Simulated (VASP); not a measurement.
A run of VASP 6.6.1 is set up as follows.

INCAR

```
SYSTEM = Ca4HF8
PREC = Accurate
ENCUT = 520
EDIFF = 1E-6
ISMEAR = 0
SIGMA = 0.05
LREAL = .FALSE.
LASPH = .TRUE.
NELM = 120
ALGO = Normal
ISIF = 2
LWAVE = .FALSE.
LCHARG = .FALSE.
LDIPOL = .TRUE.
IDIPOL = 3
DIPOL = 0.5 0.5 0.460
GGA = PE
IVDW = 12
NBANDS = 116
GGA_COMPAT = .FALSE.
NELMDL = -8
```

The input KPOINTS:

```
Automatic mesh
0
G
  2 3 1
  0 0 0
```

POSCAR

```
Ca4HF8
1.0
    7.7347822766      0.0000000000      0.0000000000
    0.0000000000      5.4693169988      0.0000000000
    0.0000000000      0.0000000000     24.5510867075
Ca F H
8 16 2
Direct
    0.2500000000      0.5000000000      0.3258511566
    0.7500000000      0.5000000000      0.3258511566
    0.5000000000      0.0000000000      0.4046132738
    0.0000000000      0.0000000000      0.4046132738
    0.7499951987      0.5000723086      0.4871571642
    0.2501202692      0.4995650825      0.4872414782
    0.0003404884     -0.0007409382      0.5562214132
    0.4994603635     -0.0004218303      0.5568348016
    0.5000000000      0.7500000000      0.3258511566
    0.0000000000      0.7500000000      0.3258511566
    0.5000000000      0.2500000000      0.3258511566
    0.0000000000      0.2500000000      0.3258511566
    0.7500000000      0.2500000000      0.4046132738
    0.2500000000      0.2500000000      0.4046132738
    0.7500000000      0.7500000000      0.4046132738
    0.2500000000      0.7500000000      0.4046132738
    0.0002007928      0.7481036050      0.4833599616
    0.4998094890      0.7484969230      0.4834792162
   -0.0001698008      0.2507946091      0.4831579269
    0.5003723308      0.2508922662      0.4836713111
    0.2484796756      0.2376525808      0.5632860910
    0.7522749855      0.2389827988      0.5636330250
    0.2500129744      0.7608074694      0.5638941183
    0.7498051831      0.7616265261      0.5637617803
    0.5847155848      0.2583595691      0.6465264559
    0.4994336562      0.2272683950      0.6598685397
```

Potentials or basis: VASP PAW PBE potentials, release 64 (Ca_sv, F, H).

The run is started by

```console
$ cat potpaw_PBE.64/Ca_sv/POTCAR potpaw_PBE.64/F/POTCAR potpaw_PBE.64/H/POTCAR > POTCAR
$ mpirun -np 1 vasp_std > vasp.out
```

Problem. What does it give for the largest force?

Solution. 1.304 eV/Å.

Problem. What does it give for the dispersion energy per atom?

Solution. -0.104 eV.

Problem. What does it give for the band gap on the k mesh?

Solution. 4.99 eV.

Forces on the atoms (eV/Å):
```
Ca  -0.002  0.001  1.304
Ca   0.002 -0.001  1.301
Ca  -0.002 -0.002 -0.612
Ca   0.002 -0.003 -0.638
Ca   0.001 -0.001 -0.007
Ca  -0.001 -0.001 -0.010
Ca  -0.002 -0.001  0.068
Ca   0.000  0.000  0.066
F    0.001 -0.535 -0.425
F   -0.001 -0.537 -0.428
F    0.000  0.535 -0.426
F    0.000  0.536 -0.427
F   -0.011  0.161  0.049
F    0.013  0.159  0.055
F   -0.002 -0.159  0.056
F    0.003 -0.159  0.051
F   -0.003 -0.010 -0.015
F    0.002 -0.007 -0.012
F    0.000  0.010 -0.014
F    0.001  0.008 -0.013
F    0.003  0.012  0.021
F   -0.005  0.012  0.019
F    0.002 -0.013  0.019
F   -0.001 -0.011  0.020
H   -0.025  0.000  0.014
H    0.025  0.005 -0.017
```

A run of the PBE+D3(BJ) single point behind this (26 atoms in its input) took 30 min (wall time) on one MPI rank of Intel Xeon Platinum 8488C (Sapphire Rapids). The host was shared with other jobs, which can slow a run.
